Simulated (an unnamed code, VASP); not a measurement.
One calculation of Al2Cu, two programs

File INCAR:

```
SYSTEM = Al2Cu
  PREC = Accurate
  ENCUT = 520
  EDIFF = 1E-6
  ISMEAR = 0
  SIGMA = 0.05
  LREAL = .FALSE.
  LASPH = .TRUE.
  NELM = 60
  ALGO = Fast
  ISIF = 2
  LWAVE = .FALSE.
  LCHARG = .FALSE.
  GGA = PE
  NBANDS = 26
```

Contents of KPOINTS:

```
regular mesh
0
G
  10 10 10
  0 0 0
```

POSCAR

```
Al2Cu
1.0
    0.0000000000      0.0000000000      4.8770000000
   -3.0335000000      3.0335000000      2.4385000000
   -3.0335000000     -3.0335000000      2.4385000000
Al Cu
4 2
Direct
    0.1581000000      0.5000000000      0.1838000000
    0.3419000000      0.8162000000      0.5000000000
    0.8419000000      0.5000000000      0.8162000000
    0.6581000000      0.1838000000      0.5000000000
    0.2500000000      0.0000000000      0.0000000000
    0.7500000000      0.0000000000      0.0000000000
```

Input for the unnamed code:

```yaml
crystal:
  lattice:
    - [0.0, 0.0, 4.877]
    - [-3.0335, 3.0335, 2.4385]
    - [-3.0335, -3.0335, 2.4385]
  atoms:
    - { symbol: Al, position: [0.1581, 0.5, 0.1838] }
    - { symbol: Al, position: [0.3419, 0.8162, 0.5] }
    - { symbol: Al, position: [0.8419, 0.5, 0.8162] }
    - { symbol: Al, position: [0.6581, 0.1838, 0.5] }
    - { symbol: Cu, position: [0.25, 0.0, 0.0] }
    - { symbol: Cu, position: [0.75, 0.0, 0.0] }
basis:
  ecutwfc: 500
  fft_grid_basis: typed
kpoints:
  mp_grid: { grid: [10, 10, 10] }
hamiltonian:
  xc: pbe
  pseudopotentials: { kind: paw }
scf:
  occupations: { method: gaussian, width: 0.05 }
output:
  forces: true
  stress: true
  eigenvalues: true
  bader: true
  write_density: true
  volumetric_format: npy
  elf: true
```

Alike in both runs: task single point; functional PBE; k mesh 10 × 10 × 10; occupations gaussian, width 0.05 eV; no spin polarisation.

|  | VASP | unnamed code |
| --- | --- | --- |
| version | VASP 6.6.1 | unnamed code |
| potentials or method | VASP PAW PBE potentials, release 64 (Al, Cu) | scalar-relativistic, plane waves, PAW |
| plane-wave cutoff (eV) | 520 | 500 |
| valence electrons in the cell | 34 | 50 |

```csv
,VASP,unnamed code,unnamed code less VASP
gap on the k mesh at the Fermi level (eV),none,none,-
pressure (GPa),-0.2,-0.4,-0.14
"traceless stress, the component that is largest in VASP (GPa)",0.37,0.32,-0.044
rms of the force components (eV/Å),0.017,0.018,+0.0009
```

Atom by atom the forces differ by 0.001 eV/Å (rms over components). A gap of «none» marks a metal or a gap that the smearing closes. The functional is the same, so the differences come from potentials, cutoffs and numerics. VASP's potentials hold 34 valence electrons a cell and the unnamed code's 50, so a difference there can come from the potentials and not from the codes.

How long it took:

- unnamed code: 64 s of wall time on 2 threads of an Arm Neoverse N1, started by `dft run input.yaml --threads 2 --pin off --max-ram 4096MiB --backend cpu --events-out ev --progress --plain --runs-dir out`.

Each time is that of a single run on a shared host, so it is rough. A run may also have computed things that aren't shown. The unnamed code was a development build.
